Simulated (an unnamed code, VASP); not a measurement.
## C in VASP and in the unnamed code

```xyz
14
Lattice="6.1459 2.1290 0.0000 -4.9167 4.2580 0.0000 0.0000 0.0000 24.4447" Properties=species:S:1:pos:R:3 pbc="T T T"
C    -1.2237    1.4252   16.6479
C    -2.4661    3.5501   16.6479
C     1.2292    1.4193   16.4241
C    -0.0062    3.5518   16.4469
C     3.6936    1.4230   16.4469
C     2.4607    3.5407   16.6479
C     1.2293    5.6703   16.4469
C    -0.0102    0.7181   16.4874
C    -1.2333    2.8355   16.5857
C    -2.4606    4.9546   16.4874
C     1.2416    2.8433   16.4874
C     0.0000    4.9677   16.5497
C     3.6869    2.8439   16.5857
C     2.4632    4.9657   16.5857
```

Alike in both runs: task single point; functional PBEsol; dispersion D3(BJ); k mesh 6 × 6 × 1; occupations gaussian, width 0.04 eV; no spin polarisation.

|  | VASP | unnamed code |
| --- | --- | --- |
| version | VASP 6.6.1 | unnamed code |
| potentials or method | VASP PAW PBE potentials, release 64 (C) | scalar-relativistic, plane waves, PAW |
| plane-wave cutoff (eV) | 520 | 420 |
| valence electrons in the cell | 56 | 56 |

The unnamed code gave:

| Item | Value |
| --- | --- |
| gap on the k mesh at the Fermi level (eV) | 0.05 |
| least direct gap on the mesh (eV) | 0.05 |
| rms of the force components (eV/Å) | 0.627 |

Question: Estimate VASP's values.

Answer: gap on the k mesh at the Fermi level (eV): 0.05; least direct gap on the mesh (eV): 0.05; rms of the force components (eV/Å): 0.624.

VASP's potentials were made for PBE, not for PBEsol, and the unnamed code warns of the same on its side. Atom by atom the forces differ by 0.005 eV/Å (rms over components). The unnamed code's warnings: xc potential rough in thin density.

Run times:

- unnamed code: 13 s of wall time on 4 threads of an Intel Xeon Platinum 8259CL (Skylake/Cascade Lake), started by `dft run input.yaml --threads 4 --pin off --max-ram 11264MiB --backend cpu --events-out ev --progress --plain --runs-dir out`.

Each time is that of a single run on a shared host, so it is rough. A time includes anything else that the run computed. The unnamed code was a development build.
